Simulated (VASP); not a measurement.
# Sn3O (P6_322) in VASP: notebook

Sn3O is run at these levels: PBEsol; tasks: single point, relaxation of cell and atoms.

Program: VASP 6.6.1. These are calculated values, not measurements. Logs are shortened: lines on timing, memory, paths and dates and some standing lists are left out, and cuts for length are marked.

### Step 1. The cell of the first run

Symmetry: P6_322, No. 182, hexagonal system. The conventional cell has a = 5.775 Å, b = 5.775 Å, c = 5.998 Å, α = 90.00°, β = 90.00°, γ = 120.00°. Within 3.4 Å of Sn (site symmetry 2) lie 2 O at 2.45 Å and 6 Sn at 3.30 to 3.35 Å. Within 3.2 Å of O (site symmetry 32) lie 6 Sn at 2.45 Å.

### Step 2. Single point, PBEsol

Contents of INCAR:

```
  ALGO = Normal
  EDIFF = 1E-6
  ENCUT = 520
  GGA = PS
  ISIF = 2
  ISMEAR = -1
  LASPH = T
  LCHARG = F
  LREAL = F
  LWAVE = F
  NBANDS = 58
  NELM = 100
  PREC = Accurate
  SIGMA = 0.15
```

Contents of KPOINTS:

```
k-points
0
Gamma
  6 6 6
```

Contents of POSCAR:

```
Sn3O
1.0
    5.7746734306      0.0000000000      0.0000000000
   -2.8873367153      5.0010138895      0.0000000000
    0.0000000000      0.0000000000      5.9979439353
Sn O
6 2
Direct
    0.3298385519      0.0000000000      0.0000000000
    0.3298385519      0.3298385519      0.5000000000
    0.0000000000      0.3298385519      0.0000000000
    0.6701614481      0.0000000000      0.5000000000
    0.6701614481      0.6701614481      0.0000000000
    0.0000000000      0.6701614481      0.5000000000
    0.3333333333      0.6666666667      0.2500000000
    0.6666666667      0.3333333333      0.7500000000
```

Potentials or basis: VASP PAW PBE potentials, release 64 (Sn_d, O).

The run is started by

```console
> cat potpaw_PBE.64/Sn_d/POTCAR potpaw_PBE.64/O/POTCAR > POTCAR
> mpirun -np 1 vasp_std > vasp.out
```

OUTCAR:

```text
EDIFF = 1E-6
   ENCUT = 520
   GGA = PS
   ISIF = 2
   ISMEAR = -1
   LASPH = T
   LREAL = F
   NELM = 100
   PREC = Accurate

 ion  position               nearest neighbor table
   1  0.330  0.000  0.000-   7 2.45   8 2.45   3 3.30   5 3.30   5 3.35   3 3.35   3 3.35   5 3.35
                             2 3.55   6 3.55   2 3.55   6 3.55   4 3.59   4 3.59
   2  0.330  0.330  0.500-   8 2.45   7 2.45   4 3.30   6 3.30   4 3.35   6 3.35   6 3.35   4 3.35
                             3 3.55   3 3.55   1 3.55   1 3.55   5 3.59   5 3.59
   3  0.000  0.330  0.000-   8 2.45   7 2.45   1 3.30   5 3.30   1 3.35   5 3.35   5 3.35   1 3.35
                             2 3.55   2 3.55   4 3.55   4 3.55   6 3.59   6 3.59
   4  0.670  0.000  0.500-   8 2.45   7 2.45   2 3.30   6 3.30   2 3.35   6 3.35   2 3.35   6 3.35
                             3 3.55   5 3.55   5 3.55   3 3.55   1 3.59   1 3.59
   5  0.670  0.670  0.000-   7 2.45   8 2.45   1 3.30   3 3.30   1 3.35   3 3.35   3 3.35   1 3.35
                             6 3.55   6 3.55   4 3.55   4 3.55   2 3.59   2 3.59
   6  0.000  0.670  0.500-   7 2.45   8 2.45   4 3.30   2 3.30   4 3.35   2 3.35   2 3.35   4 3.35
                             5 3.55   5 3.55   1 3.55   1 3.55   3 3.59   3 3.59
   7  0.333  0.667  0.250-   6 2.45   1 2.45   4 2.45   3 2.45   5 2.45   2 2.45
   8  0.667  0.333  0.750-   3 2.45   4 2.45   1 2.45   6 2.45   2 2.45   5 2.45

  LATTYP: Found a hexagonal cell.
 ALAT       =     5.7746734306
 C/A-ratio  =     1.0386637456

  Lattice vectors:

 A1 = (   5.7746734306,   0.0000000000,   0.0000000000)
 A2 = (  -2.8873367153,   5.0010138895,   0.0000000000)
 A3 = (   0.0000000000,   0.0000000000,   5.9979439353)

Analysis of symmetry for initial positions (statically):
=====================================================================
 Subroutine PRICEL returns:
 Original cell was already a primitive cell.

 Routine SETGRP: Setting up the symmetry group for a
 hexagonal supercell.

 Subroutine GETGRP returns: Found 12 space group operations
 (whereof  6 operations were pure point group operations)
 out of a pool of 24 trial point group operations.

The static configuration has the point symmetry D_3 .
 The point group associated with its full space group is D_6 .

Analysis of symmetry for dynamics (positions and initial velocities):
=====================================================================
 Subroutine PRICEL returns:
 Original cell was already a primitive cell.

 Routine SETGRP: Setting up the symmetry group for a
 hexagonal supercell.

 Subroutine GETGRP returns: Found 12 space group operations
 (whereof  6 operations were pure point group operations)
 out of a pool of 24 trial point group operations.

The dynamic configuration has the point symmetry D_3 .
 The point group associated with its full space group is D_6 .

 Subroutine INISYM returns: Found 12 space group operations
 (whereof  6 operations are pure point group operations),
 and found     1 'primitive' translations

----------------------------------------------------------------------------------------

                                     Primitive cell

  volume of cell :     173.2160

  direct lattice vectors                    reciprocal lattice vectors
     5.774673431  0.000000000  0.000000000     0.173169966  0.099979726  0.000000000
    -2.887336715  5.001013890  0.000000000     0.000000000  0.199959453  0.000000000
     0.000000000  0.000000000  5.997943935     0.000000000  0.000000000  0.166723799

  length of vectors
     5.774673431  5.774673431  5.997943935     0.199959453  0.199959453  0.166723799

  position of ions in fractional coordinates (direct lattice)
     0.329838552  0.000000000  0.000000000
     0.329838552  0.329838552  0.500000000
     0.000000000  0.329838552  0.000000000
     0.670161448  0.000000000  0.500000000
     0.670161448  0.670161448  0.000000000
     0.000000000  0.670161448  0.500000000
     0.333333333  0.666666667  0.250000000
     0.666666667  0.333333333  0.750000000

  ion indices of the primitive-cell ions
   primitive index   ion index
                 1           1
                 2           2
                 3           3
                 4           4
                 5           5
                 6           6
                 7           7
                 8           8

----------------------------------------------------------------------------------------

 KPOINTS: k-points

Automatic generation of k-mesh.
 Grid dimensions read from file:
 generate k-points for:    6    6    6

 Generating k-lattice:

  Cartesian coordinates                     Fractional coordinates (reciprocal lattice)
     0.028861661  0.016663288  0.000000000     0.166666667  0.000000000  0.000000000
     0.000000000  0.033326575  0.000000000     0.000000000  0.166666667  0.000000000
     0.000000000  0.000000000  0.027787300     0.000000000  0.000000000  0.166666667

  Length of vectors
     0.033326575  0.033326575  0.027787300

  Shift w.r.t. Gamma in fractional coordinates (k-lattice)
     0.000000000  0.000000000  0.000000000

 Subroutine IBZKPT returns following result:
 ===========================================

 Found     28 irreducible k-points:

 Following reciprocal coordinates:
            Coordinates               Weight
  0.000000  0.000000  0.000000      1.000000
  0.166667  0.000000  0.000000      6.000000
  0.333333 -0.000000  0.000000      6.000000
  0.500000  0.000000  0.000000      3.000000
  0.166667  0.166667  0.000000      6.000000
  0.333333  0.166667  0.000000     12.000000
[... 16 lines left out ...]
  0.166667  0.000000  0.500000      6.000000
  0.333333 -0.000000  0.500000      6.000000
 [... further k-points ...]
   k-points           NKPTS =     28   k-points in BZ     NKDIM =     28   number of bands    NBANDS=     58
   number of dos      NEDOS =    301   number of ions     NIONS =      8
   total plane-waves  NPLWV = 110592
   dimension x,y,z NGX =    48 NGY =   48 NGZ =   48
   dimension x,y,z NGXF=    96 NGYF=   96 NGZF=   96
   ions per type =               6   2
   NGX,Y,Z   is equivalent  to a cutoff of  13.82, 13.82, 13.30 a.u.
   NGXF,Y,Z  is equivalent  to a cutoff of  27.64, 27.64, 26.61 a.u.
 SYSTEM =  unknown system
   PREC   = accura    normal or accurate (medium, high low for compatibility)
   ISTART =      0    job   : 0-new  1-cont  2-samecut
   ICHARG =      2    charge: 1-file 2-atom 10-const
   ISPIN  =      1    spin polarized calculation?
   LNONCOLLINEAR =      F non collinear calculations
   LSORBIT =      F    spin-orbit coupling
   LASPH  =      T    aspherical Exc in radial PAW
   ENCUT  =  520.0 eV  38.22 Ry    6.18 a.u.  10.74 10.74 11.15*2*pi/ulx,y,z
   NELM   =    100;   NELMIN=  2; NELMDL= -5     # of ELM steps
   EDIFF  = 0.1E-05   stopping-criterion for ELM
   LREAL  =      F    real-space projection
   EDIFFG = 0.1E-04   stopping-criterion for IOM
   NSW    =      0    number of steps for IOM
   IBRION =     -1    ionic relax: 0-MD 1-quasi-New 2-CG
   NFREE  =      0    steps in history (QN), initial steepest desc. (CG)
   ISIF   =      2    stress and relaxation
   ISYM   =      2    0-nonsym 1-usesym 2-fastsym
   POTIM  = 0.5000    time-step for ionic-motion
   TEBEG  =    0.0;   TEEND  =   0.0 temperature during run
   PSTRESS=    0.0 pullay stress
   NELECT =      96.0000    total number of electrons
   NUPDOWN=      -1.0000    fix difference up-down
   EMIN   =  10.00;   EMAX   =-10.00  energy-range for DOS
   EFERMI =   0.00;   METHOD = LEGACY
   ISMEAR =    -1;   SIGMA  =   0.15  broadening in eV -4-tet -1-fermi 0-gaus
   EFERMI_NEDOS =   21; number of points for ismear=-14 and -15
   IALGO  =     38    algorithm
   IMIX   =      4    mixing-type and parameters
     AMIX     =   0.40;   BMIX     =  1.00
     AMIX_MAG =   1.60;   BMIX_MAG =  1.00
  volume/ion in A,a.u.               =      21.65       146.11
  Fermi-wavevector in a.u.,A,eV,Ry     =   1.344733  2.541176 24.603495  1.808306
  Thomas-Fermi vector in A             =   2.472702
   LORBIT       =      0    0 simple, 1 ext, 2 COOP (PROOUT), +10 PAW based schemes
   GGA     = PS    functional components
   LHFCALC =     F    Hartree Fock is set to
   AEXX    =    0.0000 exact exchange contribution
   IVDW    =     0    specifies the selected vdW correction
   LEPSILON=     F    determine dielectric tensor
   LRPA    =     F    only Hartree local field effects (RPA)
 non-spin polarized calculation
  energy-cutoff  :      520.00
  volume of cell :      173.22
 maximum number of plane-waves:      4708
 NGX is ok and might be reduce to    48
   NGX = 21   NGY = 21   NGZ = 23

 number of electron      96.0000003 magnetization

 Free energy of the ion-electron system (eV)
  ---------------------------------------------------
  ext. energy  EPLUGINS =         0.00000000
  ---------------------------------------------------
  free energy    TOTEN  =       -38.35393547 eV

  energy without entropy =      -38.05297030  energy(sigma->0) =      -38.20345288

 E-fermi :   7.9912     XC(G=0): -10.7314

 val. band max:        7.9825082607   @ k =   0.1667   0.1667   0.3333
 cond. band min:       8.0054246762   @ k =   0.3333   0.3333   0.3333
 fundamental gap:      0.0229164155
 Fermi energy:         7.9911880755

 k-point     1 :       0.0000    0.0000    0.0000
  band No.  band energies     occupation
      1     -13.7191      2.00000
      2     -13.6514      2.00000
      3     -13.5526      2.00000
      4     -13.5406      2.00000
      5     -13.5406      2.00000
      6     -13.5370      2.00000
[... 50 lines left out ...]
     57      11.2158      0.00000
     58      14.0324      0.00000

 k-point     2 :       0.1667    0.0000    0.0000
  band No.  band energies     occupation
      1     -13.7164      2.00000
      2     -13.6577      2.00000
      3     -13.5540      2.00000
      4     -13.5388      2.00000
      5     -13.5338      2.00000
      6     -13.5265      2.00000
[... 1337 lines left out ...]
      2     -13.6855      2.00000
      3     -13.5706      2.00000
      4     -13.5706      2.00000
      5     -13.5371      2.00000
      6     -13.5371      2.00000
[... 50 lines left out ...]
     57      12.0693      0.00000
     58      12.0693      0.00000

 [... further k-points ...]

------------------------ aborting loop because EDIFF is reached ----------------------------------------

  FORCE on cell =-STRESS in cart. coord.  units (eV):
  Direction    XX          YY          ZZ          XY          YZ          ZX
  --------------------------------------------------------------------------------------
  -------------------------------------------------------------------------------------
  Total       -0.0334394     -0.0334394     -0.0095620      0.0000000      0.0000000      0.0000000
  in kB       -0.3093009     -0.3093009     -0.0884449      0.0000000      0.0000000      0.0000000
  external PRESSURE =      -0.2356822 kB  Pullay stress =       0.0000000 kB

 VOLUME and BASIS-vectors are now :
 -----------------------------------------------------------------------------
  energy-cutoff  :      520.00
  volume of cell :      173.22
      direct lattice vectors                 reciprocal lattice vectors
     5.774673431  0.000000000  0.000000000     0.173169966  0.099979726  0.000000000
    -2.887336715  5.001013890  0.000000000     0.000000000  0.199959453  0.000000000
     0.000000000  0.000000000  5.997943935     0.000000000  0.000000000  0.166723799

 POSITION                                       TOTAL-FORCE (eV/Angst)
 -----------------------------------------------------------------------------------
      1.90471      0.00000      0.00000        -0.007464     -0.000000     -0.000000
      0.95235      1.64953      2.99897        -0.003732     -0.006464      0.000000
     -0.95235      1.64953      0.00000         0.003732     -0.006464      0.000000
      3.86996      0.00000      2.99897         0.007464     -0.000000      0.000000
      1.93498      3.35149      0.00000         0.003732      0.006464      0.000000
     -1.93498      3.35149      2.99897        -0.003732      0.006464      0.000000
     -0.00000      3.33401      1.49949         0.000000     -0.000000     -0.000000
      2.88734      1.66700      4.49846         0.000000     -0.000000     -0.000000
 -----------------------------------------------------------------------------------
    total drift:                               -0.000001      0.000000     -0.000000

  FREE ENERGIE OF THE ION-ELECTRON SYSTEM (eV)
  ---------------------------------------------------
  free  energy   TOTEN  =       -38.3539354666 eV

  energy  without entropy=      -38.0529703001  energy(sigma->0) =      -38.20345288
```

Wall time 12 min (1 thread of Intel Xeon 8259CL, shared host); peak memory 0.43 GiB.

Results:

```yaml
Free_energy: -38.3539 eV
Pressure: 0.0 GPa
Largest_force: 0.007 eV/Å
Band_gap_on_the_k_mesh: zero (bands 48 and 49 overlap by 1.35 eV)
```

Forces in eV/Å, atoms in the order of the input:
```
Sn  -0.007  0.000  0.000
Sn  -0.004 -0.006  0.000
Sn   0.004 -0.006  0.000
Sn   0.007  0.000  0.000
Sn   0.004  0.006  0.000
Sn  -0.004  0.006  0.000
O    0.000  0.000  0.000
O    0.000  0.000  0.000
```

Caveat: the PAW data sets were made with another functional, which shifts forces and pressure a little; spin-orbit coupling is left out, which moves the levels of the heavy elements.

(Part 1 of 2 ends here.)
